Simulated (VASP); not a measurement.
**ZrF3: single point with HSE06**

The system is ZrF3.

```
Zr F
1.0
     5.14765    0.00000    0.00000
    -2.57382    4.45800    0.00000
    -2.57382    1.48600    4.61627
Zr F
2 6
Cartesian
  0.0000 0.0000 0.0000
  0.0000 2.9720 2.3081
  1.5502 2.6851 3.4622
  -0.5266 4.4580 3.4622
  -1.0236 1.7729 3.4622
  -1.5502 3.2589 1.1541
  0.5266 1.4860 1.1541
  1.0236 4.1710 1.1541
```

```json
{
 "Program": "VASP 6.6.1",
 "Task": "single point",
 "Functional": "HSE06",
 "Potentials or basis": "VASP PAW PBE potentials, release 64 (Zr_sv, F)",
 "Cutoff": "520 eV",
 "k mesh": "3 × 3 × 3",
 "Occupations": "gaussian, width 0.0765 eV",
 "Spin": "no spin polarisation"
}
```

The pressure is 40.6 GPa and the largest force is 1.444 eV/Å. The band gap on the k mesh is zero (bands 33 and 34 overlap by 0.37 eV).

Forces in eV/Å, atoms in the order of the input:
```
Zr   0.000  0.000  0.000
Zr   0.000  0.000  0.000
F    0.722  1.250  0.000
F   -1.444  0.000  0.000
F    0.722 -1.250  0.000
F   -0.722 -1.250  0.000
F    1.444  0.000  0.000
F   -0.722  1.250  0.000
```

Stress tensor (GPa, compression positive):
```
39.03  0.00  0.00
 0.00 39.03  0.00
 0.00  0.00 43.63
```

Levels at points of the mesh, in eV from the Fermi level:
```csv
k point,band 29,band 30,band 31,band 32,band 33,band 34,band 35,band 36,band 37,band 38
"(0.00, 0.00, 0.00)",-11.23,-11.17,-11.10,-11.10,-0.72,-0.35,-0.35,-0.12,1.64,1.64
```

It took 70 min on 1 thread of Intel(R) Xeon(R) Platinum 8259CL CPU @ 2.50GHz (Skylake/Cascade Lake), on a shared host, peak memory 0.37 GiB.

Caveat: the k points lie up to 0.49 Å⁻¹ apart; the PAW data sets were made with another functional, which shifts forces and pressure a little.
